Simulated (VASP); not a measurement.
**GaN: phonons with PBE+D3(BJ)**

Crystal: GaN.

```
Ga N
1.0
     0.00000    2.25898    2.25898
     2.25898    0.00000    2.25898
     2.25898    2.25898    0.00000
Ga N
1 1
Direct
  0.00000 0.00000 0.00000
  0.75000 0.75000 0.75000
```

```json
{
 "Program": "VASP 6.6.1",
 "Task": "phonons",
 "Functional": "PBE",
 "Dispersion": "D3(BJ)",
 "Potentials or basis": "VASP PAW PBE potentials, release 64 (Ga_d, N)",
 "Cutoff": "600 eV",
 "k mesh": "10 × 10 × 10",
 "Occupations": "gaussian, width 0.01 eV",
 "Spin": "no spin polarisation",
 "Dipole correction": "no",
 "Further INCAR settings": "ALGO = Normal; EDIFF = 1e-08; IBRION = 6; POTIM = 0.015; NSW = 1"
}
```

```json
{"Highest phonon frequency at Γ, LO-TO splitting left out": "529 cm⁻¹", "Dispersion energy per atom": "-0.252 eV"}
```

Phonon frequencies in cm⁻¹ (negative: imaginary):
```csv
q point,frequencies
"(0.000, 0.000, 0.000)",0 0 0 529 529 529
```

It took 2.5 min on 1 thread of Intel Xeon 8481C, on a shared host, peak memory 0.26 GiB.
